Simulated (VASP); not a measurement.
Here is a VASP 6.6.1 calculation.

File INCAR:

```
  PREC = Accurate
  ENCUT = 600
  EDIFF = 1E-7
  ISMEAR = 0
  SIGMA = 0.02
  LREAL = F
  LASPH = T
  NELM = 60
  ALGO = Normal
  ISIF = 3
  LWAVE = F
  LCHARG = F
  GGA = PE
  IBRION = 2
  NSW = 100
  EDIFFG = -0.01
```

File KPOINTS:

```
regular mesh
0
Gamma
  6 6 4
```

File POSCAR:

```
Mg3CdSe4
1.0
    4.2849250176      0.0000000000      0.0000000000
    0.0000000000      4.2849250176      0.0000000000
    0.0000000000      0.0000000000     11.9972959853
Mg Cd Se
3 1 4
Direct
    0.0000000000      0.0000000000      0.7545854929
    0.5000000000      0.5000000000      0.0000000000
    0.0000000000      0.0000000000      0.2454145071
    0.5000000000      0.5000000000      0.5000000000
    0.5000000000      0.0000000000      0.1227152128
    0.0000000000      0.5000000000      0.3666313236
    0.5000000000      0.0000000000      0.6333686764
    0.0000000000      0.5000000000      0.8772847872
```

Potentials or basis: VASP PAW PBE potentials, release 64 (Mg, Cd, Se).

Command:

```sh
$ cat potpaw_PBE.64/Mg/POTCAR potpaw_PBE.64/Cd/POTCAR potpaw_PBE.64/Se/POTCAR > POTCAR
$ mpirun -np 1 vasp_std > vasp.out
```

Q: Predict the relaxed volume.

A: 27.62 Å³/atom.

Q: What does it give for the band gap on the k mesh?

A: 1.87 eV.

Q: Estimate the relaxed cell.

A: a = 4.288 Å, b = 4.288 Å, c = 12.021 Å, α = 90.00°, β = 90.00°, γ = 90.00°.

Final structure:
```yaml
crystal:
  lattice:
    - [4.28759, 0.00000, 0.00000]
    - [0.00000, 4.28759, 0.00000]
    - [0.00000, 0.00000, 12.02051]
  atoms:
    - { symbol: Mg, position: [0.00000, 0.00000, 0.75472] }
    - { symbol: Mg, position: [0.50000, 0.50000, 0.00000] }
    - { symbol: Mg, position: [0.00000, 0.00000, 0.24528] }
    - { symbol: Cd, position: [0.50000, 0.50000, 0.50000] }
    - { symbol: Se, position: [0.50000, 0.00000, 0.12269] }
    - { symbol: Se, position: [0.00000, 0.50000, 0.36664] }
    - { symbol: Se, position: [0.50000, 0.00000, 0.63336] }
    - { symbol: Se, position: [0.00000, 0.50000, 0.87731] }
```

A k mesh can miss the band edges.

Time and hardware: the PBE cell relaxation behind this (8 atoms in its input) took 7.3 min of wall time on one MPI rank of Intel Xeon Platinum 8259CL (Skylake/Cascade Lake). The host was shared with other jobs, which can slow a run.
